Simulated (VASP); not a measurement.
Pd, 1 atom in the cell. Symmetry: Fm-3m, No. 225, cubic system. Conventional cell: a = 3.840 Å, b = 3.840 Å, c = 3.840 Å, α = 90.00°, β = 90.00°, γ = 90.00°. Pd (site symmetry m-3m) has 12 Pd at 2.72 Å within 3.6 Å. 

- Program: VASP 6.6.1
- Task: single point
- Functional: LDA
- Potentials or basis: VASP PAW LDA potentials, release 64 (Pd)
- Cutoff: 500 eV
- k mesh: 22 × 22 × 22
- Occupations: fermi-dirac, width 0.05 eV
- Spin: no spin polarisation
- Dipole correction: no
- Further INCAR settings: ALGO = Normal; EDIFF = 1e-06; NBANDS = 11

Potentials or basis: VASP PAW LDA potentials, release 64 (Pd).

Command:

```console
$ cat potpaw_LDA.64/Pd/POTCAR > POTCAR
$ mpirun -np 1 vasp_std > vasp.out
```

Hardware: 1 thread of Intel Xeon 8481C, on a shared host.

Question: Estimate the wall time of this run.

Answer: It took 29 s on 1 thread of Intel Xeon 8481C, with other jobs on the host, peak memory 0.16 GiB. Counts: scf iterations 11, k points 328.
